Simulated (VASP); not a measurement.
A run of VASP 6.6.1 is set up as follows.

INCAR

```
PREC = Accurate
ENCUT = 500
EDIFF = 1E-6
ISMEAR = 0
SIGMA = 0.1
LREAL = False
LASPH = True
NELM = 200
ALGO = Normal
ISIF = 2
LWAVE = False
LCHARG = False
GGA = PE
NBANDS = 40
GGA_COMPAT = False
LMAXMIX = 6
```

KPOINTS

```
regular mesh
0
Gamma
  6 6 2
```

File POSCAR:

```
SmZn3I2
1.0
    4.3406197748      0.0000000000      0.0000000000
   -2.1703098874      3.7590869931      0.0000000000
    0.0000000000      0.0000000000     11.3413362737
Sm Zn I
1 3 2
Direct
    0.0000000000      0.0000000000      0.0000000000
    0.0000000000      0.0000000000      0.5000000000
    0.6666666667      0.3333333333      0.5008646955
    0.3333333333      0.6666666667      0.4991353045
    0.6666666667      0.3333333333      0.8307296153
    0.3333333333      0.6666666667      0.1692703847
```

Potentials or basis: VASP PAW PBE potentials, release 64 (Sm_3, Zn, I), 4f in core.

Command:

```console
$ cat potpaw_PBE.64/Sm_3/POTCAR potpaw_PBE.64/Zn/POTCAR potpaw_PBE.64/I/POTCAR > POTCAR
$ mpirun -np 1 vasp_std > vasp.out
```

(1) What does it give for the pressure?

(2) Estimate the largest force.

(3) Estimate the band gap on the k mesh.

Answers

(1) 0.8 GPa.

(2) 0.125 eV/Å.

(3) zero (an odd number of electrons rules out a gap without spin polarisation).

Caveat: spin-orbit coupling is left out, which moves the levels of the heavy elements; the 4f electrons are frozen in the core, so they carry no moment and show no levels; an odd number of electrons without spin polarisation forces a metal; a magnetic or distorted state may lie lower; the run has no spin polarisation.

Time and hardware: the PBE single point behind this (6 atoms in its input) needed 78 s of wall time on one MPI rank of Intel Xeon Platinum 8488C (Sapphire Rapids). The host was shared with other jobs.
